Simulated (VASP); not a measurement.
# HoO3: relaxation of cell and atoms with PBE

Crystal: HoO3.

```
CELL_PARAMETERS angstrom
3.96907 0.00000 0.00000
-1.98453 3.43731 0.00000
0.00000 0.00000 4.34825
ATOMIC_POSITIONS crystal
Ho 0.00000 0.00000 0.50000
O 0.00000 0.00000 0.00000
O 0.66667 0.33333 0.67038
O 0.66667 0.33333 0.32962
```

The cell was built from a structure type or drawn by symmetry, and may not be a known phase.

| Item | Value |
| --- | --- |
| Program | VASP 6.6.1 |
| Task | relaxation of cell and atoms |
| Functional | PBE |
| Potentials or basis | VASP PAW PBE potentials, release 64 (Ho_3, O), 4f in core |
| Cutoff | 600 eV |
| k mesh | 12 × 12 × 10 |
| Occupations | gaussian, width 0.1 eV |
| Spin | no spin polarisation |
| Dipole correction | no |
| Mended | yes |
| Further INCAR settings | ALGO = Normal; EDIFF = 1e-07; IBRION = 2; EDIFFG = -0.01; NSW = 100; ISIF = 3 |

```json
{"Relaxed volume": "14.87 Å³/atom", "Relaxed cell": "a = 3.964 Å, b = 3.964 Å, c = 4.373 Å, α = 90.00°, β = 90.00°, γ = 120.00°", "Space group after relaxing (to 0.1 Å)": "P-6m2 (No. 187)", "Energy gained by relaxing": "0.6 meV/atom", "Ionic steps": "6", "Pressure after relaxing": "-0.1 GPa", "Largest force after relaxing": "0.007 eV/Å", "Band gap on the k mesh": "zero (an odd number of electrons rules out a gap without spin polarisation)"}
```

Forces in eV/Å, atoms in the order of the input:
```
Ho   0.000  0.000  0.000
O    0.000  0.000  0.000
O    0.000  0.000  0.007
O    0.000  0.000 -0.007
```

Step by step:
| step | energy change (eV) | largest force (eV/Å) | pressure (GPa) | volume (Å³) |
| --- | --- | --- | --- | --- |
| 1 | 0.0000 | 0.2091 | 0.71 | 59.32 |
| 2 | 0.0042 | 0.4714 | -1.41 | 59.89 |
| 3 | -0.0019 | 0.0481 | -0.07 | 59.52 |
| 4 | -0.0022 | 0.0134 | -0.07 | 59.50 |
| 5 | -0.0023 | 0.0057 | -0.11 | 59.49 |
| 6 | -0.0023 | 0.0072 | -0.07 | 59.49 |

Final structure:
```
Ho O
1.0
     3.96359    0.00000    0.00000
    -1.98179    3.43257    0.00000
     0.00000    0.00000    4.37277
Ho O
1 3
Cartesian
  -1.9818 3.4326 2.1864
  -1.9818 3.4326 0.0000
  1.9818 1.1442 2.9327
  1.9818 1.1442 1.4401
```

Levels at points of the mesh, in eV from the Fermi level:
```
           k point  band 11  band 12  band 13  band 14  band 15  band 16  band 17
(0.00, 0.00, 0.00)    -1.31    -0.41    -0.41    -0.28     2.74     4.80     6.40
(0.50, 0.00, 0.00)    -1.44    -0.52    -0.39    -0.01     3.55     4.74     5.84
(0.00, 0.00, 0.50)    -2.11    -2.11    -0.08    -0.08     3.10     3.31     7.01
(0.50, 0.00, 0.50)    -2.65    -2.21    -0.41     0.34     3.64     3.67     6.32
```

It took 3.9 min on 1 thread of Intel(R) Xeon(R) 6975P-C (Granite Rapids) (shared host), peak memory 0.29 GiB.

Caveat: spin-orbit coupling is left out, which moves the levels of the heavy elements; the 4f electrons are frozen in the core, so they carry no moment and show no levels; an odd number of electrons without spin polarisation forces a metal; a magnetic or distorted state may lie lower; the run has no spin polarisation. With open d or f shells a metallic result of PBE can be an artefact of self-interaction; +U or a hybrid may open a gap.
